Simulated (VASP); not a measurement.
# BN (P6_3mc) in VASP: further runs

The runs below take BN through single point, with r2SCAN.

Everything below comes from runs of VASP 6.6.1. Logs are shortened: lines on timing, memory, paths and dates and some standing lists are left out, and cuts for length are marked.

### 1 The cell of the first run

The structure is hexagonal, space group P6_3mc (No. 186). The conventional cell has a = 2.544 Å, b = 2.544 Å, c = 4.208 Å, α = 90.00°, β = 90.00°, γ = 120.00°. B (site symmetry 3m) has 4 N at 1.56 to 1.58 Å within 2.1 Å. N (site symmetry 3m) has 4 B at 1.56 to 1.58 Å within 2.1 Å.

### 2 Single point, r2SCAN

POSCAR reads:

```
BN
1.0
    2.5439493114      0.0000000000      0.0000000000
   -1.2719746557      2.2031247296      0.0000000000
    0.0000000000      0.0000000000      4.2078167820
B N
2 2
Direct
    0.6666666667      0.3333333333      0.0002035746
    0.3333333333      0.6666666667      0.5002035746
    0.6666666667      0.3333333333      0.3747964254
    0.3333333333      0.6666666667      0.8747964254
```

INCAR.step1 reads:

```
SYSTEM = BN
PREC = Accurate
ENCUT = 1460
ISMEAR = 0
SIGMA = 0.01
LREAL = .FALSE.
LASPH = .TRUE.
NELM = 120
NBANDS = 16
GGA = PE
ALGO = Normal
EDIFF = 1E-5
LWAVE = .TRUE.
LCHARG = .FALSE.
GGA_COMPAT = .FALSE.
```

INCAR.step2 reads:

```
SYSTEM = BN
PREC = Accurate
ENCUT = 1460
EDIFF = 1E-6
ISMEAR = 0
SIGMA = 0.01
LREAL = .FALSE.
LASPH = .TRUE.
NELM = 120
ALGO = Normal
ISIF = 2
LWAVE = .FALSE.
LCHARG = .TRUE.
METAGGA = R2SCAN
LMIXTAU = .TRUE.
LELF = .TRUE.
LVHAR = .TRUE.
NBANDS = 16
ISTART = 1
GGA_COMPAT = .FALSE.
```

KPOINTS reads:

```
regular mesh
0
G
  9 9 6
  0 0 0
```

Potentials or basis: VASP PAW PBE potentials, release 64 (B_h, N_h).

On the command line:

```bash
$ cat potpaw_PBE.64/B_h/POTCAR potpaw_PBE.64/N_h/POTCAR > POTCAR
$ cp INCAR.step1 INCAR
$ mpirun -np 1 vasp_std > vasp.out
$ cp INCAR.step2 INCAR
$ mpirun -np 1 vasp_std > vasp.out
```

OUTCAR:

```text
SYSTEM = BN
   PREC = Accurate
   ENCUT = 1460
   EDIFF = 1E-6
   ISMEAR = 0
   LREAL = .FALSE.
   LASPH = .TRUE.
   NELM = 120
   ISIF = 2
   METAGGA = R2SCAN
   ISTART = 1

 ion  position               nearest neighbor table
   1  0.667  0.333  0.000-
   2  0.333  0.667  0.500-
   3  0.667  0.333  0.375-
   4  0.333  0.667  0.875-

  LATTYP: Found a hexagonal cell.
 ALAT       =     2.5439493114
 C/A-ratio  =     1.6540489872

  Lattice vectors:

 A1 = (   2.5439493114,   0.0000000000,   0.0000000000)
 A2 = (  -1.2719746557,   2.2031247296,   0.0000000000)
 A3 = (   0.0000000000,   0.0000000000,   4.2078167820)

Analysis of symmetry for initial positions (statically):
=====================================================================
 Subroutine PRICEL returns:
 Original cell was already a primitive cell.

 Routine SETGRP: Setting up the symmetry group for a
 hexagonal supercell.

 Subroutine GETGRP returns: Found 12 space group operations
 (whereof  6 operations were pure point group operations)
 out of a pool of 24 trial point group operations.

The static configuration has the point symmetry C_3v.
 The point group associated with its full space group is C_6v.

Analysis of symmetry for dynamics (positions and initial velocities):
=====================================================================
 Subroutine PRICEL returns:
 Original cell was already a primitive cell.

 Routine SETGRP: Setting up the symmetry group for a
 hexagonal supercell.

 Subroutine GETGRP returns: Found 12 space group operations
 (whereof  6 operations were pure point group operations)
 out of a pool of 24 trial point group operations.

The dynamic configuration has the point symmetry C_3v.
 The point group associated with its full space group is C_6v.

 Subroutine INISYM returns: Found 12 space group operations
 (whereof  6 operations are pure point group operations),
 and found     1 'primitive' translations

----------------------------------------------------------------------------------------

                                     Primitive cell

  volume of cell :      23.5833

  direct lattice vectors                    reciprocal lattice vectors
     2.543949311  0.000000000  0.000000000     0.393089593  0.226950382  0.000000000
    -1.271974656  2.203124730  0.000000000     0.000000000  0.453900765  0.000000000
     0.000000000  0.000000000  4.207816782     0.000000000  0.000000000  0.237652933

  length of vectors
     2.543949311  2.543949311  4.207816782     0.453900765  0.453900765  0.237652933

  position of ions in fractional coordinates (direct lattice)
     0.666666667  0.333333333  0.000203575
     0.333333333  0.666666667  0.500203575
     0.666666667  0.333333333  0.374796425
     0.333333333  0.666666667  0.874796425

  ion indices of the primitive-cell ions
   primitive index   ion index
                 1           1
                 2           2
                 3           3
                 4           4

----------------------------------------------------------------------------------------

 KPOINTS: regular mesh

Automatic generation of k-mesh.
 Grid dimensions read from file:
 generate k-points for:    9    9    6

 Generating k-lattice:

  Cartesian coordinates                     Fractional coordinates (reciprocal lattice)
     0.043676621  0.025216709  0.000000000     0.111111111 -0.000000000  0.000000000
     0.000000000  0.050433418  0.000000000     0.000000000  0.111111111  0.000000000
     0.000000000  0.000000000  0.039608822     0.000000000  0.000000000  0.166666667

  Length of vectors
     0.050433418  0.050433418  0.039608822

  Shift w.r.t. Gamma in fractional coordinates (k-lattice)
     0.000000000  0.000000000  0.000000000

 Subroutine IBZKPT returns following result:
 ===========================================

 Found     48 irreducible k-points:

 Following reciprocal coordinates:
            Coordinates               Weight
  0.000000  0.000000  0.000000      1.000000
  0.111111  0.000000  0.000000      6.000000
  0.222222 -0.000000  0.000000      6.000000
  0.333333  0.000000  0.000000      6.000000
  0.444444 -0.000000  0.000000      6.000000
  0.111111  0.111111  0.000000      6.000000
[... 16 lines left out ...]
  0.333333  0.222222  0.166667     24.000000
  0.333333  0.333333  0.166667      4.000000
 [... further k-points ...]
   k-points           NKPTS =     48   k-points in BZ     NKDIM =     48   number of bands    NBANDS=     16
   number of dos      NEDOS =    301   number of ions     NIONS =      4
   total plane-waves  NPLWV =  55296
   dimension x,y,z NGX =    32 NGY =   32 NGZ =   54
   dimension x,y,z NGXF=    64 NGYF=   64 NGZF=  108
   ions per type =               2   2
   NGX,Y,Z   is equivalent  to a cutoff of  20.91, 20.91, 21.33 a.u.
   NGXF,Y,Z  is equivalent  to a cutoff of  41.82, 41.82, 42.67 a.u.
 SYSTEM =  BN
   PREC   = accura    normal or accurate (medium, high low for compatibility)
   ISTART =      1    job   : 0-new  1-cont  2-samecut
   ICHARG =      0    charge: 1-file 2-atom 10-const
   ISPIN  =      1    spin polarized calculation?
   LNONCOLLINEAR =      F non collinear calculations
   LSORBIT =      F    spin-orbit coupling
   LASPH  =      T    aspherical Exc in radial PAW
   ENCUT  = 1460.0 eV 107.31 Ry   10.36 a.u.   7.93  7.93 13.11*2*pi/ulx,y,z
   NELM   =    120;   NELMIN=  2; NELMDL=  0     # of ELM steps
   EDIFF  = 0.1E-05   stopping-criterion for ELM
   LREAL  =      F    real-space projection
   EDIFFG = 0.1E-04   stopping-criterion for IOM
   NSW    =      0    number of steps for IOM
   IBRION =     -1    ionic relax: 0-MD 1-quasi-New 2-CG
   NFREE  =      0    steps in history (QN), initial steepest desc. (CG)
   ISIF   =      2    stress and relaxation
   ISYM   =      2    0-nonsym 1-usesym 2-fastsym
   POTIM  = 0.5000    time-step for ionic-motion
   TEBEG  =    0.0;   TEEND  =   0.0 temperature during run
   PSTRESS=    0.0 pullay stress
   NELECT =      16.0000    total number of electrons
   NUPDOWN=      -1.0000    fix difference up-down
   EMIN   =  10.00;   EMAX   =-10.00  energy-range for DOS
   EFERMI =   0.00;   METHOD = LEGACY
   ISMEAR =     0;   SIGMA  =   0.01  broadening in eV -4-tet -1-fermi 0-gaus
   EFERMI_NEDOS =   21; number of points for ismear=-14 and -15
   IALGO  =     38    algorithm
   IMIX   =      4    mixing-type and parameters
     AMIX     =   0.40;   BMIX     =  1.00
     AMIX_MAG =   1.60;   BMIX_MAG =  1.00
  volume/ion in A,a.u.               =       5.90        39.79
  Fermi-wavevector in a.u.,A,eV,Ry     =   1.438512  2.718393 28.154749  2.069316
  Thomas-Fermi vector in A             =   2.557470
   LORBIT       =      0    0 simple, 1 ext, 2 COOP (PROOUT), +10 PAW based schemes
   METAGGA = R2SCAN    functional components
   LHFCALC =     F    Hartree Fock is set to
   AEXX    =    0.0000 exact exchange contribution
   IVDW    =     0    specifies the selected vdW correction
   LEPSILON=     F    determine dielectric tensor
   LRPA    =     F    only Hartree local field effects (RPA)
 non-spin polarized calculation
 Gauss-broadening in eV      SIGMA  =   0.01
  energy-cutoff  :     1460.00
  volume of cell :       23.58
 maximum number of plane-waves:      3018
 NGX is ok and might be reduce to    32

 number of electron      16.0000000 magnetization

 Free energy of the ion-electron system (eV)
  ---------------------------------------------------
  ext. energy  EPLUGINS =         0.00000000
  ---------------------------------------------------
  free energy    TOTEN  =       -38.32991817 eV

  energy without entropy =      -38.32991817  energy(sigma->0) =      -38.32991817

 E-fermi :   9.2364     XC(G=0): -13.7556

 val. band max:        9.1106253590   @ k =   0.0000   0.0000   0.0000
 cond. band min:      14.8457130751   @ k =   0.3333   0.3333   0.0000
 fundamental gap:      5.7350877161
 Fermi energy:         9.2363942231

 k-point     1 :       0.0000    0.0000    0.0000
  band No.  band energies     occupation
      1     -12.3739      2.00000
      2      -8.1351      2.00000
      3      -2.2109      2.00000
      4       6.9046      2.00000
      5       6.9046      2.00000
      6       8.8395      2.00000
[... 8 lines left out ...]
     15      21.9005      0.00000
     16      26.5596      0.00000

 k-point     2 :       0.1111    0.0000    0.0000
  band No.  band energies     occupation
      1     -12.0960      2.00000
      2      -7.9243      2.00000
      3      -1.9348      2.00000
      4       5.6763      2.00000
      5       6.4087      2.00000
      6       8.0825      2.00000
[... 8 lines left out ...]
     15      22.7174      0.00000
     16      26.0641      0.00000

 k-point     3 :       0.2222   -0.0000    0.0000
  band No.  band energies     occupation
      1     -11.2803      2.00000
      2      -7.3519      2.00000
      3      -1.1277      2.00000
      4       3.0728      2.00000
      5       5.4001      2.00000
      6       5.7956      2.00000
[... 8 lines left out ...]
     15      24.6617      0.00000
     16      25.3346      0.00000

 k-point     4 :       0.3333    0.0000    0.0000
  band No.  band energies     occupation
      1     -10.0033      2.00000
      2      -6.6955      2.00000
      3       0.1181      2.00000
      4       0.5586      2.00000
      5       3.3105      2.00000
      6       4.4964      2.00000
[... 8 lines left out ...]
     15      26.0638      0.00000
     16      26.7767      0.00000
[... 324 lines left out ...]
 k-point    22 :       0.2222    0.2222    0.1667
  band No.  band energies     occupation
      1      -9.1435      2.00000
      2      -6.6884      2.00000
      3       0.2731      2.00000
      4       1.3993      2.00000
      5       2.1677      2.00000
      6       3.3505      2.00000
[... 8 lines left out ...]
     15      25.4022      0.00000
     16      26.6057      0.00000

 k-point    23 :       0.3333    0.2222    0.1667
  band No.  band energies     occupation
      1      -7.8298      2.00000
      2      -6.5667      2.00000
      3      -0.3563      2.00000
      4       0.7618      2.00000
      5       1.8132      2.00000
      6       3.2120      2.00000
[... 8 lines left out ...]
     15      26.2232      0.00000
     16      26.8043      0.00000

 k-point    24 :       0.3333    0.3333    0.1667
  band No.  band energies     occupation
      1      -6.9158      2.00000
      2      -6.9158      2.00000
      3      -0.2355      2.00000
      4       0.9365      2.00000
      5       0.9365      2.00000
      6       3.0697      2.00000
[... 8 lines left out ...]
     15      26.3404      0.00000
     16      26.3404      0.00000

 [... further k-points ...]

------------------------ aborting loop because EDIFF is reached ----------------------------------------

  FORCE on cell =-STRESS in cart. coord.  units (eV):
  Direction    XX          YY          ZZ          XY          YZ          ZX
  --------------------------------------------------------------------------------------
  -------------------------------------------------------------------------------------
  Total       -0.0775542     -0.0775542     -0.0763452      0.0000000      0.0000000      0.0000000
  in kB       -5.2687954     -5.2687954     -5.1866646      0.0000000      0.0000000      0.0000000
  external PRESSURE =      -5.2414185 kB  Pullay stress =       0.0000000 kB

 VOLUME and BASIS-vectors are now :
 -----------------------------------------------------------------------------
  energy-cutoff  :     1460.00
  volume of cell :       23.58
      direct lattice vectors                 reciprocal lattice vectors
     2.543949311  0.000000000  0.000000000     0.393089593  0.226950382  0.000000000
    -1.271974656  2.203124730  0.000000000     0.000000000  0.453900765  0.000000000
     0.000000000  0.000000000  4.207816782     0.000000000  0.000000000  0.237652933

 POSITION                                       TOTAL-FORCE (eV/Angst)
 -----------------------------------------------------------------------------------
      1.27197      0.73437      0.00086        -0.000000     -0.000000      0.000741
     -0.00000      1.46875      2.10476         0.000000      0.000000      0.000741
      1.27197      0.73437      1.57707         0.000000     -0.000000     -0.000741
     -0.00000      1.46875      3.68098        -0.000000     -0.000000     -0.000741
 -----------------------------------------------------------------------------------
    total drift:                               -0.000000     -0.000000      0.007361

  FREE ENERGIE OF THE ION-ELECTRON SYSTEM (eV)
  ---------------------------------------------------
  free  energy   TOTEN  =       -38.3299181720 eV

  energy  without entropy=      -38.3299181720  energy(sigma->0) =      -38.32991817
```

Wall time 1.8 min (1 thread of Intel Xeon Platinum 8488C (Sapphire Rapids), shared host); peak memory 0.27 GiB.

What came out:

| Quantity | Value |
| --- | --- |
| Free energy | -38.3299 eV |
| Pressure | -0.5 GPa |
| Band gap on the k mesh | 5.74 eV (least direct gap 8.99 eV) |

Caveat: the PAW data sets were made with another functional, which shifts forces and pressure a little. A k mesh can miss the band edges.

### 3 Single point, r2SCAN

POSCAR is that of step 2.

INCAR.step1 reads:

```
PREC     = Accurate       # precision mode
ENCUT    = 1460           # plane-wave cutoff, eV
ISMEAR   = 0              # smearing method
SIGMA    = 0.01           # smearing width, eV
LREAL    = F              # projectors in reciprocal space
LASPH    = T              # aspherical terms in the spheres
NELM     = 120            # most SCF steps
NBANDS   = 16             # bands
GGA      = PE             # functional
ALGO     = Normal         # electronic algorithm
EDIFF    = 1E-5           # SCF threshold, eV
LWAVE    = T              # write WAVECAR
LCHARG   = F              # write CHGCAR
GGA_COMPAT= F
```

INCAR.step2 reads:

```
PREC     = Accurate       # precision mode
ENCUT    = 1460           # plane-wave cutoff, eV
EDIFF    = 1E-6           # SCF threshold, eV
ISMEAR   = 0              # smearing method
SIGMA    = 0.01           # smearing width, eV
LREAL    = F              # projectors in reciprocal space
LASPH    = T              # aspherical terms in the spheres
NELM     = 120            # most SCF steps
ALGO     = Normal         # electronic algorithm
ISIF     = 2              # what is computed and relaxed
LWAVE    = F              # write WAVECAR
LCHARG   = T              # write CHGCAR
METAGGA  = R2SCAN         # meta-GGA
LMIXTAU  = T            
LELF     = T              # ELF
LVHAR    = T            
NBANDS   = 16             # bands
ISTART   = 1            
GGA_COMPAT= F
```

KPOINTS reads:

```
regular mesh
0
Gamma
  12 12 6
```

Potentials or basis: VASP PAW PBE potentials, release 64 (B_h, N_h).

On the command line:

```bash
$ cat potpaw_PBE.64/B_h/POTCAR potpaw_PBE.64/N_h/POTCAR > POTCAR
$ cp INCAR.step1 INCAR
$ mpirun -np 1 vasp_std > vasp.out
$ cp INCAR.step2 INCAR
$ mpirun -np 1 vasp_std > vasp.out
```

OUTCAR:

```text
PREC = Accurate
   ENCUT = 1460
   EDIFF = 1E-6
   ISMEAR = 0
   LREAL = F
   LASPH = T
   NELM = 120
   ISIF = 2
   METAGGA = R2SCAN
   ISTART = 1

 ion  position               nearest neighbor table
   1  0.667  0.333  0.000-
   2  0.333  0.667  0.500-
   3  0.667  0.333  0.375-
   4  0.333  0.667  0.875-

  LATTYP: Found a hexagonal cell.
[... 656 lines left out ...]

  FORCE on cell =-STRESS in cart. coord.  units (eV):
  Direction    XX          YY          ZZ          XY          YZ          ZX
  --------------------------------------------------------------------------------------
  -------------------------------------------------------------------------------------
  Total       -0.0777419     -0.0777419     -0.0761213      0.0000000      0.0000000      0.0000000
  in kB       -5.2815493     -5.2815493     -5.1714539      0.0000000      0.0000000      0.0000000
  external PRESSURE =      -5.2448508 kB  Pullay stress =       0.0000000 kB

 VOLUME and BASIS-vectors are now :
 -----------------------------------------------------------------------------
  energy-cutoff  :     1460.00
  volume of cell :       23.58
      direct lattice vectors                 reciprocal lattice vectors
     2.543949311  0.000000000  0.000000000     0.393089593  0.226950382  0.000000000
    -1.271974656  2.203124730  0.000000000     0.000000000  0.453900765  0.000000000
     0.000000000  0.000000000  4.207816782     0.000000000  0.000000000  0.237652933

 POSITION                                       TOTAL-FORCE (eV/Angst)
 -----------------------------------------------------------------------------------
      1.27197      0.73437      0.00086        -0.000000     -0.000000      0.000856
     -0.00000      1.46875      2.10476         0.000000      0.000000      0.000856
      1.27197      0.73437      1.57707        -0.000000      0.000000     -0.000856
     -0.00000      1.46875      3.68098        -0.000000     -0.000000     -0.000856
 -----------------------------------------------------------------------------------
    total drift:                               -0.000000     -0.000000      0.007363

  FREE ENERGIE OF THE ION-ELECTRON SYSTEM (eV)
  ---------------------------------------------------
  free  energy   TOTEN  =       -38.3299905292 eV

  energy  without entropy=      -38.3299905292  energy(sigma->0) =      -38.32999053
```

OUTCAR.step1:

```text
PREC = Accurate
   ENCUT = 1460
   ISMEAR = 0
   LREAL = F
[... 688 lines left out ...]
      1.27197      0.73437      0.00086        -0.000000     -0.000000      0.006244
     -0.00000      1.46875      2.10476         0.000000     -0.000000      0.006244
      1.27197      0.73437      1.57707        -0.000000      0.000000     -0.006244
     -0.00000      1.46875      3.68098         0.000000      0.000000     -0.006244
 -----------------------------------------------------------------------------------
    total drift:                                0.000000     -0.000000     -0.000221

  FREE ENERGIE OF THE ION-ELECTRON SYSTEM (eV)
  ---------------------------------------------------
  free  energy   TOTEN  =       -34.8696496903 eV

  energy  without entropy=      -34.8696496903  energy(sigma->0) =      -34.86964969
```

OSZICAR.step1:

```text
N       E                     dE             d eps       ncg     rms          rms(c)
DAV:   1     0.874973274424E+02    0.87497E+02   -0.15514E+04  2432   0.220E+03
DAV:   2    -0.296051284792E+02   -0.11710E+03   -0.10383E+03  3496   0.302E+02
DAV:   3    -0.367107028553E+02   -0.71056E+01   -0.70444E+01  3296   0.675E+01
DAV:   4    -0.367614082015E+02   -0.50705E-01   -0.50697E-01  2696   0.674E+00
DAV:   5    -0.367617886142E+02   -0.38041E-03   -0.38041E-03  3208   0.588E-01    0.852E+00
DAV:   6    -0.350106070868E+02    0.17512E+01   -0.21901E+00  2992   0.131E+01    0.324E+00
DAV:   7    -0.348956209176E+02    0.11499E+00   -0.41350E-01  3216   0.505E+00    0.177E+00
DAV:   8    -0.348708874808E+02    0.24733E-01   -0.54240E-02  2888   0.207E+00    0.287E-01
DAV:   9    -0.348694688130E+02    0.14187E-02   -0.44712E-03  2944   0.729E-01    0.135E-01
DAV:  10    -0.348696414986E+02   -0.17269E-03   -0.83367E-04  2816   0.290E-01    0.344E-02
DAV:  11    -0.348696506365E+02   -0.91378E-05   -0.11781E-04  3152   0.105E-01    0.144E-02
DAV:  12    -0.348696496903E+02    0.94619E-06   -0.12125E-05  1416   0.364E-02
   1 F= -.34869650E+02 E0= -.34869650E+02  d E =-.268815E-87
```

Wall time 4.8 min (1 thread of Intel Xeon Platinum 8259CL at 2.50GHz (Skylake/Cascade Lake), shared host); peak memory 0.3 GiB.

Results:

```yaml
Free_energy: -38.3300 eV
Pressure: -0.5 GPa
Band_gap_on_the_k_mesh: 5.74 eV (least direct gap 9.00 eV)
```

Caveat: the PAW data sets were made with another functional, which shifts forces and pressure a little.
